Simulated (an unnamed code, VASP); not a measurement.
**ZnSe in VASP and in the unnamed code**

Contents of INCAR:

```
SYSTEM = ZnSe
  ALGO = Normal
  EDIFF = 1E-6
  ENCUT = 500
  GGA = CA
  GGA_COMPAT = .FALSE.
  ISIF = 2
  ISMEAR = 0
  LASPH = .TRUE.
  LCHARG = .FALSE.
  LREAL = .FALSE.
  LWAVE = .FALSE.
  NBANDS = 16
  NELM = 120
  PREC = Accurate
  SIGMA = 0.01
```

Contents of KPOINTS:

```
k-points
0
G
  8 8 8
  0 0 0
```

File POSCAR:

```
ZnSe
1.0
    0.0000000000      2.7836763296      2.7836763296
    2.7836763296      0.0000000000      2.7836763296
    2.7836763296      2.7836763296      0.0000000000
Zn Se
1 1
Direct
    0.0000000000      0.0000000000      0.0000000000
    0.2500000000      0.2500000000      0.2500000000
```

Input for the unnamed code:

```yaml
crystal:
  lattice:
    - [0.0, 2.7836763296, 2.7836763296]
    - [2.7836763296, 0.0, 2.7836763296]
    - [2.7836763296, 2.7836763296, 0.0]
  atoms:
    - { symbol: Zn, position: [0.0, 0.0, 0.0] }
    - { symbol: Se, position: [0.25, 0.25, 0.25] }
basis:
  ecutwfc: 420
kpoints:
  mp_grid: { grid: [8, 8, 8] }
  band_path:
    path:
      - [0.0, 0.0, 0.0]
      - [0.0, 0.0, 0.0]
      - [0.0, 0.0, 0.0]
      - [0.0, 0.0, 0.0]
      - [0.0, 0.0, 0.0]
      - [0.0, 0.0, 0.0]
      - [0.0, 0.0, 0.0]
      - [0.0, 0.0, 0.0]
      - [0.0, 0.0, 0.0]
      - [0.0, 0.0, 0.0]
      - [0.0, 0.0, 0.0]
      - [0.0, 0.0, 0.0]
      - [0.0, 0.0, 0.0]
      - [0.0, 0.0, 0.0]
      - [0.0, 0.0, 0.0]
      - [0.0, 0.0, 0.0]
      - [0.0, 0.0, 0.0]
      - [0.0, 0.0, 0.0]
      - [0.0, 0.0, 0.0]
      - [0.0, 0.0, 0.0]
      - [0.0, 0.0, 0.0]
      - [0.0, 0.0, 0.0]
      - [0.0, 0.0, 0.0]
      - [0.0, 0.0, 0.0]
      - [0.0, 0.0, 0.0]
      - [0.0, 0.0, 0.0]
      - [0.3, 0.3, 0.0]
      - [0.3166666667, 0.3166666667, 0.0]
      - [0.3333333333, 0.3333333333, 0.0]
      - [0.35, 0.35, 0.0]
      - [0.3666666667, 0.3666666667, 0.0]
      - [0.3833333333, 0.3833333333, 0.0]
      - [0.4, 0.4, 0.0]
      - [0.4166666667, 0.4166666667, 0.0]
      - [0.4333333333, 0.4333333333, 0.0]
      - [0.45, 0.45, 0.0]
      - [0.4666666667, 0.4666666667, 0.0]
      - [0.4833333333, 0.4833333333, 0.0]
      - [0.5, 0.5, 0.0]
      - [0.5, 0.5, 0.5]
      - [0.5, 0.5, 0.5]
      - [0.5, 0.5, 0.5]
      - [0.5, 0.5, 0.5]
      - [0.5, 0.5, 0.5]
      - [0.5, 0.5, 0.5]
      - [0.5, 0.5, 0.5]
      - [0.5, 0.5, 0.5]
      - [0.5, 0.5, 0.5]
      - [0.5, 0.5, 0.5]
      - [0.5, 0.5, 0.5]
      - [0.5, 0.5, 0.5]
      - [0.5, 0.5, 0.5]
    npoints: 1
hamiltonian:
  xc: lda
  pseudopotentials: { kind: paw, paw: { folder: soft_1 } }
scf:
  occupations: { method: fixed }
  n_extra_bands: 5
output:
  eigenvalues: true
```

Alike in both runs: task single point; functional LDA; k mesh 8 × 8 × 8; no spin polarisation.

```csv
,VASP,unnamed code
version,VASP 6.6.1,unnamed code
potentials or method,"VASP PAW LDA potentials, release 64 (Zn, Se), cutoff 500 eV","scalar-relativistic, plane waves, PAW"
occupations,"gaussian, width 0.01 eV",fixed
valence electrons in the cell,18,28
```

```csv
,VASP,unnamed code,unnamed code less VASP
gap on the k mesh at the Fermi level (eV),1.29,1.25,-0.044
least direct gap on the mesh (eV),1.29,1.25,-0.044
```

LDA's correlation is that of Perdew and Zunger in VASP and of Perdew and Wang (1992) in the unnamed code. VASP's potentials hold 18 valence electrons a cell and the unnamed code's 28, so a difference there can come from the potentials and not from the codes.

Run times:

- unnamed code: 1.4 s of wall time on 4 threads of an Intel Xeon Platinum 8259CL (Skylake/Cascade Lake), started by `dft run input.yaml --threads 4 --pin off --max-ram 10240MiB --backend cpu --events-out ev --progress --plain --runs-dir out`.

Each time is that of a single run on a shared host, so it is rough. A run may also have computed things that aren't shown. The unnamed code was a development build.
